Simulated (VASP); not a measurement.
# AlN (P6_3mc) in VASP: a series of runs

Runs on AlN. Level: PBE. Tasks: single point, relaxation of cell and atoms.

Everything below comes from runs of VASP 6.6.1. Logs are shortened: lines on timing, memory, paths and dates and some standing lists are left out, and cuts for length are marked.

**What was measured.**

From “Structural and optical properties of self-assembled AlN nanowires grown on SiO2/Si substrates by molecular beam epitaxy”, 2024, arxiv:2402.00216, for a bulk crystal of AlN at 0 K: band gap 6.0343 eV (an exciton energy, a little under the gap).

How close the calculation comes is told below.

## (1) The cell of the first run

Symmetry: P6_3mc, No. 186, hexagonal system. Conventional cell: a = 3.130 Å, b = 3.130 Å, c = 5.018 Å, α = 90.00°, β = 90.00°, γ = 120.00°. Within 2.5 Å of Al (site symmetry 3m) lie 4 N at 1.90 to 1.91 Å. Within 2.5 Å of N (site symmetry 3m) lie 4 Al at 1.90 to 1.91 Å.

## (2) Single point, PBE

INCAR

```
SYSTEM = AlN
PREC = Accurate
ENCUT = 520
EDIFF = 1E-6
ISMEAR = 0
SIGMA = 0.01
LREAL = .FALSE.
LASPH = .TRUE.
NELM = 100
ALGO = Normal
ISIF = 2
LWAVE = .FALSE.
LCHARG = .TRUE.
GGA = PE
LELF = .TRUE.
LVHAR = .TRUE.
NBANDS = 16
```

KPOINTS

```
Automatic mesh
0
G
  9 9 6
  0 0 0
```

POSCAR

```
AlN
1.0
    3.1302368248      0.0000000000      0.0000000000
   -1.5651184124      2.7108646101      0.0000000000
    0.0000000000      0.0000000000      5.0179710781
Al N
2 2
Direct
    0.3333333333      0.6666666667     -0.0007718297
    0.6666666667      0.3333333333      0.4992281703
    0.3333333333      0.6666666667      0.3807718297
    0.6666666667      0.3333333333      0.8807718297
```

Potentials or basis: VASP PAW PBE potentials, release 64 (Al, N).

Command:

```bash
$ cat potpaw_PBE.64/Al/POTCAR potpaw_PBE.64/N/POTCAR > POTCAR
$ mpirun -np 1 vasp_std > vasp.out
```

OUTCAR:

```text
SYSTEM = AlN
   PREC = Accurate
   ENCUT = 520
   EDIFF = 1E-6
   ISMEAR = 0
   LREAL = .FALSE.
   LASPH = .TRUE.
   NELM = 100
   ISIF = 2
   GGA = PE

 ion  position               nearest neighbor table
   1  0.333  0.667  0.999-   4 1.90   4 1.90   4 1.90   3 1.91   2 3.09   2 3.09   2 3.09   2 3.09
                             2 3.09   2 3.09
   2  0.667  0.333  0.499-   3 1.90   3 1.90   3 1.90   4 1.91   1 3.09   1 3.09   1 3.09   1 3.09
                             1 3.09   1 3.09
   3  0.333  0.667  0.381-   2 1.90   2 1.90   2 1.90   1 1.91
   4  0.667  0.333  0.881-   1 1.90   1 1.90   1 1.90   2 1.91

  LATTYP: Found a hexagonal cell.
 ALAT       =     3.1302368248
 C/A-ratio  =     1.6030643555

  Lattice vectors:

 A1 = (   3.1302368248,   0.0000000000,   0.0000000000)
 A2 = (  -1.5651184124,   2.7108646101,   0.0000000000)
 A3 = (   0.0000000000,   0.0000000000,   5.0179710781)

Analysis of symmetry for initial positions (statically):
=====================================================================
 Subroutine PRICEL returns:
 Original cell was already a primitive cell.

 Routine SETGRP: Setting up the symmetry group for a
 hexagonal supercell.

 Subroutine GETGRP returns: Found 12 space group operations
 (whereof  6 operations were pure point group operations)
 out of a pool of 24 trial point group operations.

The static configuration has the point symmetry C_3v.
 The point group associated with its full space group is C_6v.

Analysis of symmetry for dynamics (positions and initial velocities):
=====================================================================
 Subroutine PRICEL returns:
 Original cell was already a primitive cell.

 Routine SETGRP: Setting up the symmetry group for a
 hexagonal supercell.

 Subroutine GETGRP returns: Found 12 space group operations
 (whereof  6 operations were pure point group operations)
 out of a pool of 24 trial point group operations.

The dynamic configuration has the point symmetry C_3v.
 The point group associated with its full space group is C_6v.

 Subroutine INISYM returns: Found 12 space group operations
 (whereof  6 operations are pure point group operations),
 and found     1 'primitive' translations

----------------------------------------------------------------------------------------

                                     Primitive cell

  volume of cell :      42.5807

  direct lattice vectors                    reciprocal lattice vectors
     3.130236825  0.000000000  0.000000000     0.319464646  0.184443000  0.000000000
    -1.565118412  2.710864610  0.000000000     0.000000000  0.368885999  0.000000000
     0.000000000  0.000000000  5.017971078     0.000000000  0.000000000  0.199283731
[... 90 lines left out ...]
   EDIFFG = 0.1E-04   stopping-criterion for IOM
   NSW    =      0    number of steps for IOM
   IBRION =     -1    ionic relax: 0-MD 1-quasi-New 2-CG
   NFREE  =      0    steps in history (QN), initial steepest desc. (CG)
   ISIF   =      2    stress and relaxation
   ISYM   =      2    0-nonsym 1-usesym 2-fastsym
   POTIM  = 0.5000    time-step for ionic-motion
   TEBEG  =    0.0;   TEEND  =   0.0 temperature during run
   PSTRESS=    0.0 pullay stress
   NELECT =      16.0000    total number of electrons
   NUPDOWN=      -1.0000    fix difference up-down
   EMIN   =  10.00;   EMAX   =-10.00  energy-range for DOS
   EFERMI =   0.00;   METHOD = LEGACY
   ISMEAR =     0;   SIGMA  =   0.01  broadening in eV -4-tet -1-fermi 0-gaus
   EFERMI_NEDOS =   21; number of points for ismear=-14 and -15
   IALGO  =     38    algorithm
   IMIX   =      4    mixing-type and parameters
     AMIX     =   0.40;   BMIX     =  1.00
     AMIX_MAG =   1.60;   BMIX_MAG =  1.00
  volume/ion in A,a.u.               =      10.65        71.84
  Fermi-wavevector in a.u.,A,eV,Ry     =   1.181346  2.232420 18.987995  1.395578
  Thomas-Fermi vector in A             =   2.317621
   LORBIT       =      0    0 simple, 1 ext, 2 COOP (PROOUT), +10 PAW based schemes
   GGA     = PE    functional components
   LHFCALC =     F    Hartree Fock is set to
   AEXX    =    0.0000 exact exchange contribution
   IVDW    =     0    specifies the selected vdW correction
   LEPSILON=     F    determine dielectric tensor
   LRPA    =     F    only Hartree local field effects (RPA)
 non-spin polarized calculation
 Gauss-broadening in eV      SIGMA  =   0.01
  energy-cutoff  :      520.00
  volume of cell :       42.58
 maximum number of plane-waves:      1170
 NGX is ok and might be reduce to    24

 number of electron      15.9999998 magnetization

 Free energy of the ion-electron system (eV)
  ---------------------------------------------------
  ext. energy  EPLUGINS =         0.00000000
  ---------------------------------------------------
  free energy    TOTEN  =       -29.78048724 eV

  energy without entropy =      -29.78048724  energy(sigma->0) =      -29.78048724

 E-fermi :   6.0367     XC(G=0): -10.8269

 val. band max:        5.9643094077   @ k =   0.0000   0.0000   0.0000
 cond. band min:      10.0074948504   @ k =   0.0000   0.0000   0.0000
 fundamental gap:      4.0431854427
 Fermi energy:         6.0366512377

 k-point     1 :       0.0000    0.0000    0.0000
  band No.  band energies     occupation
      1      -9.1032      2.00000
      2      -7.0205      2.00000
      3       0.0589      2.00000
      4       5.1188      2.00000
      5       5.1188      2.00000
      6       5.7614      2.00000
[... 433 lines left out ...]
      3       1.3512      2.00000
      4       1.8328      2.00000
      5       1.8328      2.00000
      6       3.3226      2.00000
[... 8 lines left out ...]
     15      18.9137      0.00000
     16      20.7954      0.00000

 [... further k-points ...]
[... 5 lines left out ...]
  --------------------------------------------------------------------------------------
  -------------------------------------------------------------------------------------
  Total       -0.0728280     -0.0728280     -0.0561478      0.0000000      0.0000000      0.0000000
  in kB       -2.7402852     -2.7402852     -2.1126628      0.0000000      0.0000000      0.0000000
  external PRESSURE =      -2.5310778 kB  Pullay stress =       0.0000000 kB

 VOLUME and BASIS-vectors are now :
 -----------------------------------------------------------------------------
  energy-cutoff  :      520.00
  volume of cell :       42.58
      direct lattice vectors                 reciprocal lattice vectors
     3.130236825  0.000000000  0.000000000     0.319464646  0.184443000  0.000000000
    -1.565118412  2.710864610  0.000000000     0.000000000  0.368885999  0.000000000
     0.000000000  0.000000000  5.017971078     0.000000000  0.000000000  0.199283731

 POSITION                                       TOTAL-FORCE (eV/Angst)
 -----------------------------------------------------------------------------------
     -0.00000      1.80724      5.01410         0.000000     -0.000000      0.000746
      1.56512      0.90362      2.50511         0.000000      0.000000      0.000746
     -0.00000      1.80724      1.91070         0.000000      0.000000     -0.000746
      1.56512      0.90362      4.41969        -0.000000      0.000000     -0.000746
 -----------------------------------------------------------------------------------
    total drift:                               -0.000000     -0.000000      0.000504

  FREE ENERGIE OF THE ION-ELECTRON SYSTEM (eV)
  ---------------------------------------------------
  free  energy   TOTEN  =       -29.7804872377 eV

  energy  without entropy=      -29.7804872377  energy(sigma->0) =      -29.78048724
```

OSZICAR:

```text
N       E                     dE             d eps       ncg     rms          rms(c)
DAV:   1     0.420686982714E+02    0.42069E+02   -0.72927E+03  1536   0.891E+02
DAV:   2    -0.308038288130E+02   -0.72873E+02   -0.67023E+02  2144   0.186E+02
DAV:   3    -0.344339048199E+02   -0.36301E+01   -0.36201E+01  1904   0.431E+01
DAV:   4    -0.344564766783E+02   -0.22572E-01   -0.22570E-01  1936   0.384E+00
DAV:   5    -0.344567704400E+02   -0.29376E-03   -0.29376E-03  1864   0.442E-01    0.121E+01
DAV:   6    -0.297653937133E+02    0.46914E+01   -0.10676E+01  1840   0.236E+01    0.411E+00
DAV:   7    -0.297922740732E+02   -0.26880E-01   -0.65890E-01  1640   0.571E+00    0.292E+00
DAV:   8    -0.297851865717E+02    0.70875E-02   -0.62279E-02  1712   0.230E+00    0.621E-01
DAV:   9    -0.297799246578E+02    0.52619E-02   -0.12481E-02  2016   0.825E-01    0.252E-01
DAV:  10    -0.297805727180E+02   -0.64806E-03   -0.24328E-03  1648   0.307E-01    0.137E-01
DAV:  11    -0.297804841927E+02    0.88525E-04   -0.18693E-04  1744   0.105E-01    0.344E-02
DAV:  12    -0.297804874167E+02   -0.32240E-05   -0.12583E-05  1688   0.283E-02    0.722E-03
DAV:  13    -0.297804872377E+02    0.17905E-06   -0.45568E-06  1824   0.163E-02
   1 F= -.29780487E+02 E0= -.29780487E+02  d E =-.217110E-27
```

It took 31 s on 1 thread of Oxide Virtual Turin-like, shared host; peak memory 0.13 GiB.

Results:

| Property | Result |
| --- | --- |
| Free energy | -29.7805 eV |
| Pressure | -0.3 GPa |
| Band gap on the k mesh | 4.04 eV |

Levels at points of the mesh, in eV from the valence-band top:
| k point | band 6 | band 7 | band 8 | band 9 | band 10 | band 11 |
| --- | --- | --- | --- | --- | --- | --- |
| (0.00, 0.00, 0.00) | -0.20 | -0.20 | 0.00 | 4.04 | 6.51 | 10.46 |
| (0.00, 0.00, 0.50) | -0.53 | -0.53 | -0.53 | 6.31 | 6.31 | 10.17 |

## (3) Relaxation of cell and atoms, PBE

This run uses another cell than the first one, of 10.45 Å³/atom.

INCAR

```
ALGO = Normal
EDIFF = 1E-6
EDIFFG = -0.001
ENCUT = 600
GGA = PE
IBRION = 2
ISIF = 3
ISMEAR = 0
LASPH = T
LCHARG = F
LREAL = F
LWAVE = F
NELM = 60
NSW = 80
PREC = Accurate
SIGMA = 0.01
```

KPOINTS

```
k-points
0
Gamma
  9 9 6
```

POSCAR

```
AlN
1.0
    3.1130000000      0.0000000000      0.0000000000
   -1.5565000000      2.6959370820      0.0000000000
    0.0000000000      0.0000000000      4.9810000000
Al N
2 2
Direct
    0.3333333333      0.6666666667      0.0000000000
    0.6666666667      0.3333333333      0.5000000000
    0.3333333333      0.6666666667      0.3800000000
    0.6666666667      0.3333333333      0.8800000000
```

Potentials or basis: VASP PAW PBE potentials, release 64 (Al, N).

Command:

```bash
$ cat potpaw_PBE.64/Al/POTCAR potpaw_PBE.64/N/POTCAR > POTCAR
$ mpirun -np 1 vasp_std > vasp.out
```

Wall time 1.8 min (1 thread of Oxide Virtual Turin-like, shared host); peak memory 0.16 GiB.

It converged, with:

```
Free energy                           : -29.7826 eV
Relaxed volume                        : 10.62 Å³/atom
Relaxed cell                          : a = 3.128 Å, b = 3.128 Å, c = 5.015 Å, α = 90.00°, β = 90.00°, γ = 120.00°
Space group after relaxing (to 0.1 Å) : P6_3mc (No. 186)
Energy gained by relaxing             : 2.1 meV/atom
Ionic steps                           : 11
Pressure after relaxing               : 0.0 GPa
Band gap on the k mesh                : 4.06 eV
```

The path:
| step | energy change (eV) | largest force (eV/Å) | pressure (GPa) | volume (Å³) |
| --- | --- | --- | --- | --- |
| 1 | 0.0000 | 0.1290 | 3.35 | 41.80 |
| 2 | -0.0017 | 0.0910 | -2.80 | 43.14 |
| 3 | -0.0083 | 0.0042 | 0.02 | 42.50 |
| 4 | -0.0083 | 0.0019 | -0.06 | 42.51 |
| 5 | -0.0083 | 0.0055 | 0.03 | 42.49 |
| 6 | -0.0083 | 0.0055 | 0.04 | 42.49 |
| 7 | -0.0083 | 0.0053 | 0.03 | 42.49 |
| 8 | -0.0083 | 0.0014 | 0.01 | 42.50 |
| 9 | -0.0083 | 0.0024 | -0.02 | 42.50 |
| 10 | -0.0083 | 0.0004 | -0.01 | 42.50 |
| 11 | -0.0083 | 0.0006 | 0.00 | 42.50 |

Final structure:
```xyz
4
Lattice="3.1281 0.0000 0.0000 -1.5640 2.7090 0.0000 0.0000 0.0000 5.0151" Properties=species:S:1:pos:R:3 pbc="T T T"
Al    0.0000    1.8060    5.0113
Al    1.5640    0.9030    2.5038
N     0.0000    1.8060    1.9095
N     1.5640    0.9030    4.4171
```

Levels at points of the mesh, in eV from the valence-band top:
| k point | band 5 | band 6 | band 7 | band 8 | band 9 | band 10 | band 11 | band 12 |
| --- | --- | --- | --- | --- | --- | --- | --- | --- |
| (0.00, 0.00, 0.00) | -0.85 | -0.20 | -0.20 | 0.00 | 4.06 | 6.53 | 10.47 | 11.04 |
| (0.00, 0.00, 0.50) | -0.53 | -0.53 | -0.53 | -0.53 | 6.33 | 6.33 | 10.18 | 10.18 |

A k mesh can miss the band edges. Zero-point motion and thermal expansion aren't in these numbers.

## (4) Comparison with measurements

Step 2. Measured gap of AlN: 6.0343 eV (an exciton energy, a little under the gap; 0 K; quoted in “Structural and optical properties of self-assembled AlN nanowires grown on SiO2/Si substrates by molecular beam epitaxy”, 2024, arxiv:2402.00216). This calculation gives 4.04 eV (-1.99 eV). 2 values of this kind are on record (6.034 to 6.0343 eV); this one was drawn at random. The value is that of PBE, without temperature or zero-point motion. Semilocal functionals fall short of measured gaps as a rule.
